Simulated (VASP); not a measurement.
# SnO2 (P4_2/mnm) in VASP: single point with r2SCAN

Aim: the single point of SnO2 with r2SCAN.

Program: VASP 6.6.1. These are calculated values, not measurements. Logs are shortened: lines on timing, memory, paths and dates and some standing lists are left out, and cuts for length are marked.

## 1. The cell of the first run

It takes space group P4_2/mnm (No. 136, tetragonal). The conventional cell has a = 4.761 Å, b = 4.761 Å, c = 3.200 Å, α = 90.00°, β = 90.00°, γ = 90.00°. Within 2.7 Å of Sn (site symmetry mmm) lie 6 O at 2.06 to 2.07 Å. O (site symmetry m2m) has 3 Sn at 2.06 to 2.07 Å and 1 O at 2.61 Å within 2.7 Å.

## 2. Single point, r2SCAN

Input file POSCAR:

```
SnO2
1.0
    4.7605737225      0.0000000000      0.0000000000
    0.0000000000      4.7605737225      0.0000000000
    0.0000000000      0.0000000000      3.2000802721
Sn O
2 4
Direct
    0.0000000000      0.0000000000      0.0000000000
    0.5000000000      0.5000000000      0.5000000000
    0.3058781126      0.3058781126      0.0000000000
    0.1941218874      0.8058781126      0.5000000000
    0.8058781126      0.1941218874      0.5000000000
    0.6941218874      0.6941218874      0.0000000000
```

Input file INCAR.step1:

```
  PREC = Accurate
  ENCUT = 660
  ISMEAR = 0
  SIGMA = 0.01
  LREAL = F
  LASPH = T
  NELM = 120
  NBANDS = 35
  GGA = PE
  ALGO = Normal
  EDIFF = 1E-5
  LWAVE = T
  LCHARG = F
  GGA_COMPAT = F
```

Input file INCAR.step2:

```
  PREC = Accurate
  ENCUT = 660
  EDIFF = 1E-6
  ISMEAR = 0
  SIGMA = 0.01
  LREAL = F
  LASPH = T
  NELM = 120
  ALGO = Normal
  ISIF = 2
  LWAVE = F
  LCHARG = F
  METAGGA = R2SCAN
  LMIXTAU = T
  NBANDS = 35
  ISTART = 1
  GGA_COMPAT = F
```

Input file KPOINTS:

```
regular mesh
0
Gamma
  4 4 6
```

Potentials or basis: VASP PAW PBE potentials, release 64 (Sn_d, O).

Started as:

```
> cat potpaw_PBE.64/Sn_d/POTCAR potpaw_PBE.64/O/POTCAR > POTCAR
> cp INCAR.step1 INCAR
> mpirun -np 1 vasp_std > vasp.out
> cp INCAR.step2 INCAR
> mpirun -np 1 vasp_std > vasp.out
```

OUTCAR:

```text
PREC = Accurate
   ENCUT = 660
   EDIFF = 1E-6
   ISMEAR = 0
   LREAL = F
   LASPH = T
   NELM = 120
   ISIF = 2
   METAGGA = R2SCAN
   ISTART = 1

 ion  position               nearest neighbor table
   1  0.000  0.000  0.000-   3 2.06   6 2.06   5 2.07   4 2.07   4 2.07   5 2.07   2 3.73   2 3.73
                             2 3.73   2 3.73   2 3.73   2 3.73   2 3.73   2 3.73
   2  0.500  0.500  0.500-   4 2.06   5 2.06   3 2.07   6 2.07   3 2.07   6 2.07   1 3.73   1 3.73
                             1 3.73   1 3.73   1 3.73   1 3.73   1 3.73   1 3.73
   3  0.306  0.306  0.000-   1 2.06   2 2.07   2 2.07
   4  0.194  0.806  0.500-   2 2.06   1 2.07   1 2.07
   5  0.806  0.194  0.500-   2 2.06   1 2.07   1 2.07
   6  0.694  0.694  0.000-   1 2.06   2 2.07   2 2.07

  LATTYP: Found a simple tetragonal cell.
 ALAT       =     4.7605737225
 C/A-ratio  =     0.6722047507

  Lattice vectors:

 A1 = (   4.7605737225,   0.0000000000,   0.0000000000)
 A2 = (   0.0000000000,   4.7605737225,   0.0000000000)
 A3 = (   0.0000000000,   0.0000000000,   3.2000802721)

Analysis of symmetry for initial positions (statically):
=====================================================================
 Subroutine PRICEL returns:
 Original cell was already a primitive cell.

 Routine SETGRP: Setting up the symmetry group for a
 simple tetragonal supercell.

 Subroutine GETGRP returns: Found 16 space group operations
 (whereof  8 operations were pure point group operations)
 out of a pool of 16 trial point group operations.

The static configuration has the point symmetry D_2h.
 The point group associated with its full space group is D_4h.

Analysis of symmetry for dynamics (positions and initial velocities):
=====================================================================
 Subroutine PRICEL returns:
 Original cell was already a primitive cell.

 Routine SETGRP: Setting up the symmetry group for a
 simple tetragonal supercell.

 Subroutine GETGRP returns: Found 16 space group operations
 (whereof  8 operations were pure point group operations)
 out of a pool of 16 trial point group operations.

The dynamic configuration has the point symmetry D_2h.
 The point group associated with its full space group is D_4h.

 Subroutine INISYM returns: Found 16 space group operations
 (whereof  8 operations are pure point group operations),
 and found     1 'primitive' translations

----------------------------------------------------------------------------------------

                                     Primitive cell

  volume of cell :      72.5236

  direct lattice vectors                    reciprocal lattice vectors
     4.760573723  0.000000000  0.000000000     0.210058715  0.000000000  0.000000000
     0.000000000  4.760573723  0.000000000     0.000000000  0.210058715  0.000000000
     0.000000000  0.000000000  3.200080272     0.000000000  0.000000000  0.312492161

  length of vectors
     4.760573723  4.760573723  3.200080272     0.210058715  0.210058715  0.312492161

  position of ions in fractional coordinates (direct lattice)
     0.000000000  0.000000000  0.000000000
     0.500000000  0.500000000  0.500000000
     0.305878113  0.305878113  0.000000000
     0.194121887  0.805878113  0.500000000
     0.805878113  0.194121887  0.500000000
     0.694121887  0.694121887  0.000000000

  ion indices of the primitive-cell ions
   primitive index   ion index
                 1           1
                 2           2
                 3           3
                 4           4
                 5           5
                 6           6

----------------------------------------------------------------------------------------

 KPOINTS: regular mesh

Automatic generation of k-mesh.
 Grid dimensions read from file:
 generate k-points for:    4    4    6

 Generating k-lattice:

  Cartesian coordinates                     Fractional coordinates (reciprocal lattice)
     0.052514679  0.000000000  0.000000000     0.250000000  0.000000000  0.000000000
     0.000000000  0.052514679  0.000000000     0.000000000  0.250000000  0.000000000
     0.000000000  0.000000000  0.052082027     0.000000000  0.000000000  0.166666667

  Length of vectors
     0.052514679  0.052514679  0.052082027

  Shift w.r.t. Gamma in fractional coordinates (k-lattice)
     0.000000000  0.000000000  0.000000000

 Subroutine IBZKPT returns following result:
 ===========================================

 Found     24 irreducible k-points:

 Following reciprocal coordinates:
            Coordinates               Weight
  0.000000  0.000000  0.000000      1.000000
  0.250000  0.000000  0.000000      4.000000
  0.500000  0.000000  0.000000      2.000000
  0.250000  0.250000  0.000000      4.000000
  0.500000  0.250000  0.000000      4.000000
  0.500000  0.500000  0.000000      1.000000
[... 16 lines left out ...]
  0.500000  0.250000  0.500000      4.000000
  0.500000  0.500000  0.500000      1.000000
   k-points           NKPTS =     24   k-points in BZ     NKDIM =     24   number of bands    NBANDS=     35
   number of dos      NEDOS =    301   number of ions     NIONS =      6
   total plane-waves  NPLWV =  44800
   dimension x,y,z NGX =    40 NGY =   40 NGZ =   28
   dimension x,y,z NGXF=    80 NGYF=   80 NGZF=   56
   ions per type =               2   4
   NGX,Y,Z   is equivalent  to a cutoff of  13.97, 13.97, 14.55 a.u.
   NGXF,Y,Z  is equivalent  to a cutoff of  27.94, 27.94, 29.09 a.u.
 SYSTEM =  unknown system
   PREC   = accura    normal or accurate (medium, high low for compatibility)
   ISTART =      1    job   : 0-new  1-cont  2-samecut
   ICHARG =      0    charge: 1-file 2-atom 10-const
   ISPIN  =      1    spin polarized calculation?
   LNONCOLLINEAR =      F non collinear calculations
   LSORBIT =      F    spin-orbit coupling
   LASPH  =      T    aspherical Exc in radial PAW
   ENCUT  =  660.0 eV  48.51 Ry    6.96 a.u.   9.97  9.97  6.70*2*pi/ulx,y,z
   NELM   =    120;   NELMIN=  2; NELMDL=  0     # of ELM steps
   EDIFF  = 0.1E-05   stopping-criterion for ELM
   LREAL  =      F    real-space projection
   EDIFFG = 0.1E-04   stopping-criterion for IOM
   NSW    =      0    number of steps for IOM
   IBRION =     -1    ionic relax: 0-MD 1-quasi-New 2-CG
   NFREE  =      0    steps in history (QN), initial steepest desc. (CG)
   ISIF   =      2    stress and relaxation
   ISYM   =      2    0-nonsym 1-usesym 2-fastsym
   POTIM  = 0.5000    time-step for ionic-motion
   TEBEG  =    0.0;   TEEND  =   0.0 temperature during run
   PSTRESS=    0.0 pullay stress
   NELECT =      52.0000    total number of electrons
   NUPDOWN=      -1.0000    fix difference up-down
   EMIN   =  10.00;   EMAX   =-10.00  energy-range for DOS
   EFERMI =   0.00;   METHOD = LEGACY
   ISMEAR =     0;   SIGMA  =   0.01  broadening in eV -4-tet -1-fermi 0-gaus
   EFERMI_NEDOS =   21; number of points for ismear=-14 and -15
   IALGO  =     38    algorithm
   IMIX   =      4    mixing-type and parameters
     AMIX     =   0.40;   BMIX     =  1.00
     AMIX_MAG =   1.60;   BMIX_MAG =  1.00
  volume/ion in A,a.u.               =      12.09        81.57
  Fermi-wavevector in a.u.,A,eV,Ry     =   1.465265  2.768949 29.211722  2.147001
  Thomas-Fermi vector in A             =   2.581142
   LORBIT       =      0    0 simple, 1 ext, 2 COOP (PROOUT), +10 PAW based schemes
   METAGGA = R2SCAN    functional components
   LHFCALC =     F    Hartree Fock is set to
   AEXX    =    0.0000 exact exchange contribution
   IVDW    =     0    specifies the selected vdW correction
   LEPSILON=     F    determine dielectric tensor
   LRPA    =     F    only Hartree local field effects (RPA)
 non-spin polarized calculation
 Gauss-broadening in eV      SIGMA  =   0.01
  energy-cutoff  :      660.00
  volume of cell :       72.52
 maximum number of plane-waves:      2828
 NGX is ok and might be reduce to    40

 number of electron      52.0000006 magnetization

 Free energy of the ion-electron system (eV)
  ---------------------------------------------------
  ext. energy  EPLUGINS =         0.00000000
  ---------------------------------------------------
  free energy    TOTEN  =       -84.65350183 eV

  energy without entropy =      -84.65350183  energy(sigma->0) =      -84.65350183

 E-fermi :   5.6284     XC(G=0): -11.9677

 val. band max:        5.5538567036   @ k =   0.0000   0.0000   0.0000
 cond. band min:       7.3502002123   @ k =   0.0000   0.0000   0.0000
 fundamental gap:      1.7963435087
 Fermi energy:         5.6284026947

 k-point     1 :       0.0000    0.0000    0.0000
  band No.  band energies     occupation
      1     -16.1823      2.00000
      2     -15.2694      2.00000
      3     -14.9690      2.00000
      4     -14.9690      2.00000
      5     -14.9473      2.00000
      6     -14.9078      2.00000
[... 27 lines left out ...]
     34      18.6517      0.00000
     35      18.9992      0.00000

 k-point     2 :       0.2500    0.0000    0.0000
  band No.  band energies     occupation
      1     -16.0770      2.00000
      2     -15.4133      2.00000
      3     -14.9677      2.00000
      4     -14.9658      2.00000
      5     -14.9657      2.00000
      6     -14.9517      2.00000
[... 27 lines left out ...]
     34      18.5917      0.00000
     35      18.9126      0.00000

 k-point     3 :       0.5000    0.0000    0.0000
  band No.  band energies     occupation
      1     -15.7820      2.00000
      2     -15.7820      2.00000
      3     -14.9661      2.00000
      4     -14.9661      2.00000
      5     -14.9623      2.00000
      6     -14.9623      2.00000
[... 27 lines left out ...]
     34      18.7634      0.00000
     35      19.1328      0.00000
[... 723 lines left out ...]
 k-point    23 :       0.5000    0.2500    0.5000
  band No.  band energies     occupation
      1     -16.0300      2.00000
      2     -16.0300      2.00000
      3     -15.1766      2.00000
      4     -15.1766      2.00000
      5     -14.7932      2.00000
      6     -14.7932      2.00000
[... 27 lines left out ...]
     34      18.0100      0.00000
     35      19.2051      0.00000

 k-point    24 :       0.5000    0.5000    0.5000
  band No.  band energies     occupation
      1     -15.9120      2.00000
      2     -15.9120      2.00000
      3     -15.3908      2.00000
      4     -15.3908      2.00000
      5     -14.7878      2.00000
      6     -14.7878      2.00000
[... 27 lines left out ...]
     34      17.6139      0.00000
     35      19.5193      0.00000

------------------------ aborting loop because EDIFF is reached ----------------------------------------

  FORCE on cell =-STRESS in cart. coord.  units (eV):
  Direction    XX          YY          ZZ          XY          YZ          ZX
  --------------------------------------------------------------------------------------
  -------------------------------------------------------------------------------------
  Total        0.2968073      0.2968073      0.5636215      0.0000000      0.0000000      0.0000000
  in kB        6.5570083      6.5570083     12.4514141      0.0000000      0.0000000      0.0000000
  external PRESSURE =       8.5218103 kB  Pullay stress =       0.0000000 kB

 VOLUME and BASIS-vectors are now :
 -----------------------------------------------------------------------------
  energy-cutoff  :      660.00
  volume of cell :       72.52
      direct lattice vectors                 reciprocal lattice vectors
     4.760573723  0.000000000  0.000000000     0.210058715  0.000000000  0.000000000
     0.000000000  4.760573723  0.000000000     0.000000000  0.210058715  0.000000000
     0.000000000  0.000000000  3.200080272     0.000000000  0.000000000  0.312492161

 POSITION                                       TOTAL-FORCE (eV/Angst)
 -----------------------------------------------------------------------------------
      0.00000      0.00000      0.00000        -0.000000      0.000000      0.000000
      2.38029      2.38029      1.60004        -0.000000      0.000000      0.000000
      1.45616      1.45616      0.00000        -0.016843     -0.016843     -0.000000
      0.92413      3.83644      1.60004         0.016843     -0.016843      0.000000
      3.83644      0.92413      1.60004        -0.016843      0.016843      0.000000
      3.30442      3.30442      0.00000         0.016843      0.016843      0.000000
 -----------------------------------------------------------------------------------
    total drift:                                0.000000      0.000000     -0.000000

  FREE ENERGIE OF THE ION-ELECTRON SYSTEM (eV)
  ---------------------------------------------------
  free  energy   TOTEN  =       -84.6535018254 eV

  energy  without entropy=      -84.6535018254  energy(sigma->0) =      -84.65350183
```

Run time: 4.3 min. Hardware: 1 thread of Intel Xeon 8481C, shared host; peak memory 0.25 GiB.

Results:

* Free energy: -84.6535 eV
* Pressure: 0.9 GPa
* Largest force: 0.024 eV/Å
* Band gap on the k mesh: 1.80 eV

Forces in eV/Å, atoms in the order of the input:
```
Sn   0.000  0.000  0.000
Sn   0.000  0.000  0.000
O   -0.017 -0.017  0.000
O    0.017 -0.017  0.000
O   -0.017  0.017  0.000
O    0.017  0.017  0.000
```

Levels at points of the mesh, in eV from the valence-band top:
| k point | band 22 | band 23 | band 24 | band 25 | band 26 | band 27 | band 28 | band 29 | band 30 | band 31 |
| --- | --- | --- | --- | --- | --- | --- | --- | --- | --- | --- |
| (0.00, 0.00, 0.00) | -1.22 | -1.22 | -0.78 | -0.78 | 0.00 | 1.80 | 6.82 | 7.06 | 7.06 | 11.10 |
| (0.50, 0.00, 0.00) | -1.97 | -1.17 | -1.17 | -0.62 | -0.62 | 5.01 | 5.01 | 7.81 | 7.81 | 11.89 |
| (0.50, 0.50, 0.00) | -1.96 | -1.30 | -1.30 | -0.92 | -0.92 | 5.45 | 5.45 | 8.22 | 8.22 | 11.93 |
| (0.00, 0.00, 0.50) | -2.59 | -1.67 | -1.67 | -1.27 | -1.27 | 6.87 | 6.87 | 10.53 | 10.53 | 11.56 |
| (0.50, 0.00, 0.50) | -1.73 | -1.11 | -1.11 | -0.69 | -0.69 | 7.15 | 7.15 | 8.85 | 8.85 | 11.93 |
| (0.50, 0.50, 0.50) | -2.35 | -0.96 | -0.96 | -0.85 | -0.85 | 5.52 | 5.52 | 9.65 | 9.65 | 11.91 |

Caveat: the structure was generated, so it needn't be the stable form of SnO2; the PAW data sets were made with another functional, which shifts forces and pressure a little; spin-orbit coupling is left out, which moves the levels of the heavy elements.
